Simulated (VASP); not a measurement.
Here is a VASP 6.6.1 calculation.

Contents of POSCAR:

```
Ta
1.0
    3.3045733232      0.0000000000      0.0000000000
    0.0000000000      3.3045733232      0.0000000000
    0.0000000000      0.0000000000     24.9137199697
Ta
7
Direct
    0.5000000000      0.5000000000      0.3010389460
    0.0000000000      0.0000000000      0.3673592973
    0.5000000000      0.5000000000      0.4336796487
    0.0000000000      0.0000000000      0.5000000000
    0.5000000000      0.5000000000      0.5663203513
    0.0000000000      0.0000000000      0.6326407027
    0.5000000000      0.5000000000      0.6989610540
```

Contents of INCAR.step1:

```
ALGO     = Normal         # electronic algorithm
DIPOL    = 0.5 0.5 0.500
EDIFF    = 1E-4           # SCF threshold, eV
ENCUT    = 520            # plane-wave cutoff, eV
GGA      = PE             # functional
IDIPOL   = 3            
ISMEAR   = 0              # smearing method
KPAR     = 4            
LASPH    = T              # aspherical terms in the spheres
LCHARG   = F              # write CHGCAR
LDIPOL   = T            
LREAL    = F              # projectors in reciprocal space
LWAVE    = T              # write WAVECAR
NELM     = 100            # most SCF steps
PREC     = Accurate       # precision mode
SIGMA    = 0.1            # smearing width, eV
```

The input INCAR.step2:

```
ALGO     = Normal         # electronic algorithm
DIPOL    = 0.5 0.5 0.500
EDIFF    = 1E-6           # SCF threshold, eV
EDIFFG   = -0.02          # ionic threshold
ENCUT    = 520            # plane-wave cutoff, eV
IBRION   = 2              # ionic algorithm
IDIPOL   = 3            
ISIF     = 2              # what is computed and relaxed
ISMEAR   = 0              # smearing method
ISTART   = 1            
KPAR     = 4            
LASPH    = T              # aspherical terms in the spheres
LCHARG   = F              # write CHGCAR
LDIPOL   = T            
LMIXTAU  = T            
LREAL    = F              # projectors in reciprocal space
LWAVE    = F              # write WAVECAR
METAGGA  = R2SCAN         # meta-GGA
NELM     = 100            # most SCF steps
NSW      = 80             # ionic steps
PREC     = Accurate       # precision mode
SIGMA    = 0.1            # smearing width, eV
```

The input KPOINTS:

```
k-points
0
Gamma
  11 11 1
```

Potentials or basis: VASP PAW PBE potentials, release 64 (Ta_pv).

The run is started by

```console
$ cat potpaw_PBE.64/Ta_pv/POTCAR > POTCAR
$ cp INCAR.step1 INCAR
$ mpirun -np 4 vasp_std > vasp.out
$ cp INCAR.step2 INCAR
$ mpirun -np 4 vasp_std > vasp.out
```

(1) What does it give for the energy gained by relaxing?

(2) Predict the band gap on the k mesh.

Answers

(1) 42.8 meV/atom.

(2) zero (an odd number of electrons rules out a gap without spin polarisation).

Caveat: spin-orbit coupling is left out, which moves the levels of the heavy elements.

Run time: the r2SCAN relaxation behind this (7 atoms in its input) took 43 min on 4 MPI ranks of Intel Xeon 6975P-C (Granite Rapids). The host was shared with other jobs.
